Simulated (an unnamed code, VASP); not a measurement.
**One calculation of Ti, two programs**

```
Ti
1.0
     0.00000    2.00066    2.00066
     2.00066    0.00000    2.00066
     2.00066    2.00066    0.00000
Ti
1
Direct
  0.00000 0.00000 0.00000
```

Alike in both runs: functional LDA; k mesh 18 × 18 × 18; occupations gaussian, width 0.1 eV; no spin polarisation.

The unnamed code relaxed the structure, and its values are those at the end. VASP's run is a single point on that final structure, the one shown.

|  | VASP | unnamed code |
| --- | --- | --- |
| version | VASP 6.6.1 | unnamed code |
| potentials or method | VASP PAW LDA potentials, release 64 (Ti_sv) | scalar-relativistic, plane waves, PAW |
| plane-wave cutoff (eV) | 500 | 420 |
| valence electrons in the cell | 12 | 12 |

The unnamed code gave:

- gap on the k mesh at the Fermi level (eV): none
- pressure (GPa): 0.0

Q: Estimate VASP's values.

A: gap on the k mesh at the Fermi level (eV): none; pressure (GPa): -0.2.

LDA's correlation is that of Perdew and Zunger in VASP and of Perdew and Wang (1992) in the unnamed code. A gap of «none» marks a metal or a gap that the smearing closes.

Cost of the runs:

|  | unnamed code | VASP |
| --- | --- | --- |
| wall time | 9.4 s | not given |
| run on | 1 thread | 1 core |
| processor | AMD EPYC 7R43 (Zen 3) | Intel Xeon (Emerald Rapids) |
| launch command | `dft run input.yaml --threads 1 --pin off --max-ram 3072MiB --backend cpu --events-out ev --progress --plain --runs-dir out` | `mpirun -np 1 vasp_std > vasp.out` |

Each time is that of a single run on a host shared with other jobs, which can slow it. The unnamed code's time covers its whole relaxation, of 5 steps. The unnamed code was a development build.
